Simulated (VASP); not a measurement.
Write the native input for VASP 6.6.1 that does the following.

- Task: single point
- Functional: PBE
- Potentials or basis: VASP PAW PBE potentials, release 64 (Mg, Zr_sv, C)
- Cutoff: 520 eV
- k mesh: 6 × 4 × 4
- Occupations: gaussian, width 0.1 eV
- Spin: no spin polarisation
- Dipole correction: no
- Further INCAR settings: ALGO = Normal; EDIFF = 1e-06; NBANDS = 27

The structure of MgZrC lies in POSCAR:

```
MgZrC
1.0
    3.4063110111      0.0000000000      0.0000000000
    0.0000000000      5.3908194016      0.0000000000
    0.0000000000      0.0000000000      5.3302629167
Mg Zr C
2 2 2
Direct
    0.5000000000      0.5864149499      0.4302902726
    0.0000000000      0.4135850501      0.9302902726
    0.5000000000      0.9189768549      0.8887865434
    0.0000000000      0.0810231451      0.3887865434
    0.5000000000      0.2415156114      0.1809633766
    0.0000000000      0.7584843886      0.6809633766
```

One way to write it, as run:

INCAR

```
PREC     = Accurate       # precision mode
ENCUT    = 520            # plane-wave cutoff, eV
EDIFF    = 1E-6           # SCF threshold, eV
ISMEAR   = 0              # smearing method
SIGMA    = 0.1            # smearing width, eV
LREAL    = False          # projectors in reciprocal space
LASPH    = True           # aspherical terms in the spheres
NELM     = 80             # most SCF steps
ALGO     = Normal         # electronic algorithm
ISIF     = 2              # what is computed and relaxed
LWAVE    = False          # write WAVECAR
LCHARG   = False          # write CHGCAR
GGA      = PE             # functional
NBANDS   = 27             # bands
```

KPOINTS

```
Automatic mesh
0
Gamma
  6 4 4
```

Potentials or basis: VASP PAW PBE potentials, release 64 (Mg, Zr_sv, C).

Launch:

```sh
$ cat potpaw_PBE.64/Mg/POTCAR potpaw_PBE.64/Zr_sv/POTCAR potpaw_PBE.64/C/POTCAR > POTCAR
$ mpirun -np 1 vasp_std > vasp.out
```

Results of the run:

| Quantity | Value |
| --- | --- |
| Pressure | 0.2 GPa |
| Largest force | 0.019 eV/Å |
| Band gap on the k mesh | zero (bands 18 and 19 overlap by 0.24 eV) |

Run time: 54 s on 1 thread of Intel(R) Xeon(R) 6975P-C (Granite Rapids), on a shared host, peak memory 0.26 GiB.
